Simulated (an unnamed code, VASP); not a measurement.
## Mn2RuSe4: VASP beside the unnamed code

```xyz
7
Lattice="7.1528 0.0000 0.0000 0.0000 7.1528 0.0000 0.0000 0.0000 2.7232" Properties=species:S:1:pos:R:3 pbc="T T T"
Mn    0.0000    3.5764    1.3616
Mn    3.5764    0.0000    1.3616
Ru    0.0000    0.0000    0.0000
Se    1.7752    1.7752    0.0000
Se    5.3777    5.3777    0.0000
Se    5.3777    1.7752    0.0000
Se    1.7752    5.3777    0.0000
```

Alike in both runs: functional PBE; k mesh 2 × 2 × 3; occupations gaussian, width 0.15 eV; collinear spin.

The unnamed code relaxed the structure, and its values are those at the end. VASP's run is a single point on that final structure, the one shown.

|  | VASP | unnamed code |
| --- | --- | --- |
| version | VASP 6.6.1 | unnamed code |
| potentials or method | VASP PAW PBE potentials, release 64 (Mn_pv, Ru_pv, Se) | scalar-relativistic, plane waves, PAW |
| plane-wave cutoff (eV) | 520 | 420 |
| valence electrons in the cell | 64 | 110 |

The unnamed code gave:

```
gap on the k mesh at the Fermi level (eV)                     : none
pressure (GPa)                                                : 0.1
rms of the force components (eV/Å)                            : 0.005
net moment per atom (μB)                                      : 1.05
size of the moment on the site where the two differ most (μB) : 1.11
```

Problem. What did VASP give for the same quantities?

Solution. gap on the k mesh at the Fermi level (eV): none; pressure (GPa): 0.2; rms of the force components (eV/Å): 0.027; net moment per atom (μB): 1.21; size of the moment on the site where the two differ most (μB): 0.20.

The net moments are unlike, so the other rows may belong to different states. Site moments also hang on the region over which each program counts them. A gap of «none» marks a metal or a gap that the smearing closes. VASP's potentials hold 64 valence electrons a cell and the unnamed code's 110, so a difference there can come from the potentials and not from the codes. The unnamed code's warnings: filled band counts differ across k points, seeded moment not kept.

The k mesh is coarse, so the values compare programs but aren't converged.

Cost of the runs:

|  | VASP | unnamed code |
| --- | --- | --- |
| wall time | not given | 6.8 min |
| run on | 1 core | 1 thread |
| processor | Intel Xeon 6975P-C (Granite Rapids) | Intel Xeon at 2.5 GHz (Skylake/Cascade Lake) |
| launch command | `mpirun -np 1 vasp_std > vasp.out` | `dft run input.yaml --threads 1 --pin off --max-ram 2560MiB --backend cpu --events-out ev --progress --plain --runs-dir out` |

Each run was timed once on a host shared with other jobs, which can slow it. The unnamed code's time covers its whole relaxation, of 15 steps. The unnamed code was a development build.
